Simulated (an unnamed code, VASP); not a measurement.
## One calculation of Rh, two programs

```xyz
1
Lattice="0.0000 1.9186 1.9186 1.9186 0.0000 1.9186 1.9186 1.9186 0.0000" Properties=species:S:1:pos:R:3 pbc="T T T"
Rh    0.0000    0.0000    0.0000
```

Alike in both runs: task relaxation of cell and atoms; functional PBE; k mesh 24 × 24 × 24; occupations gaussian, width 0.1 eV; no spin polarisation.

|  | VASP | unnamed code |
| --- | --- | --- |
| version | VASP 6.6.1 | unnamed code |
| potentials or method | VASP PAW PBE potentials, release 64 (Rh_pv) | scalar-relativistic, plane waves, PAW |
| plane-wave cutoff (eV) | 600 | 420 |
| valence electrons in the cell | 15 | 17 |

```tsv
	VASP	unnamed code	unnamed code less VASP
gap on the k mesh at the Fermi level, each at its own relaxed structure (eV)	none	none	-
relaxed volume (Å³/atom)	14.04	14.04	+0.006
relaxed length of the cell vector where the two differ most in proportion (Å)	2.708	2.708	+0.0004
```

A gap of «none» marks a metal or a gap that the smearing closes. VASP's potentials hold 15 valence electrons a cell and the unnamed code's 17, so a difference there can come from the potentials and not from the codes.
